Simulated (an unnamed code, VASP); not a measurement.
# Ge in VASP and in the unnamed code

File INCAR:

```
SYSTEM = Ge
PREC = Accurate
ENCUT = 520
EDIFF = 1E-7
ISMEAR = 0
SIGMA = 0.1
LREAL = .FALSE.
LASPH = .TRUE.
NELM = 80
ALGO = Normal
ISIF = 2
LWAVE = .FALSE.
LCHARG = .FALSE.
LDIPOL = .TRUE.
IDIPOL = 3
DIPOL = 0.5 0.5 0.500
NBANDS = 21
```

The input KPOINTS:

```
regular mesh
0
G
  12 12 1
  0 0 0
```

The input POSCAR:

```
Ge
1.0
    3.9580000000      0.0000000000      0.0000000000
   -1.9790000000      3.4277285482      0.0000000000
    0.0000000000      0.0000000000     28.0000000000
Ge
2
Direct
    0.3333333333      0.6666666667      0.5025535714
    0.6666666667      0.3333333333      0.4974464286
```

Input for the unnamed code:

```yaml
crystal:
  lattice:
    - [3.958, 0.0, 0.0]
    - [-1.979, 3.4277285482, 0.0]
    - [0.0, 0.0, 28.0]
  atoms:
    - { symbol: Ge, position: [0.3333333333, 0.6666666667, 0.5025535714] }
    - { symbol: Ge, position: [0.6666666667, 0.3333333333, 0.4974464286] }
  periodic: [true, true, false]
basis:
  ecutwfc: 420
kpoints:
  mp_grid: { grid: [12, 12, 1] }
hamiltonian:
  xc: lda
  pseudopotentials: { kind: paw, paw: { folder: soft_1 } }
scf:
  occupations: { method: gaussian, width: 0.1 }
output:
  forces: true
  stress: true
  eigenvalues: true
```

Alike in both runs: task single point; functional LDA; k mesh 12 × 12 × 1; occupations gaussian, width 0.1 eV; no spin polarisation.

```csv
,VASP,unnamed code
version,VASP 6.6.1,unnamed code
potentials or method,"VASP PAW LDA potentials, release 64 (Ge_d), cutoff 520 eV","scalar-relativistic, plane waves, PAW"
valence electrons in the cell,28,28
```

VASP gave:

- gap on the k mesh at the Fermi level (eV): none
- rms of the force components (eV/Å): 0.183

Task: Estimate the unnamed code's values.

Result: gap on the k mesh at the Fermi level (eV): none; rms of the force components (eV/Å): 0.186.

LDA's correlation is that of Perdew and Zunger in VASP and of Perdew and Wang (1992) in the unnamed code. Atom by atom the forces differ by 0.003 eV/Å (rms over components). A gap of «none» marks a metal or a gap that the smearing closes.

How long it took:

- unnamed code: 5.7 s of wall time on 1 thread of an Arm Neoverse V2, started by `dft run input.yaml --threads 1 --pin off --max-ram 3072MiB --backend cpu --events-out ev --progress --plain --runs-dir out`.

Each run was timed once on a shared host, so it is rough. A time includes anything else that the run computed. The unnamed code was a development build. These times show the scale of the cost.
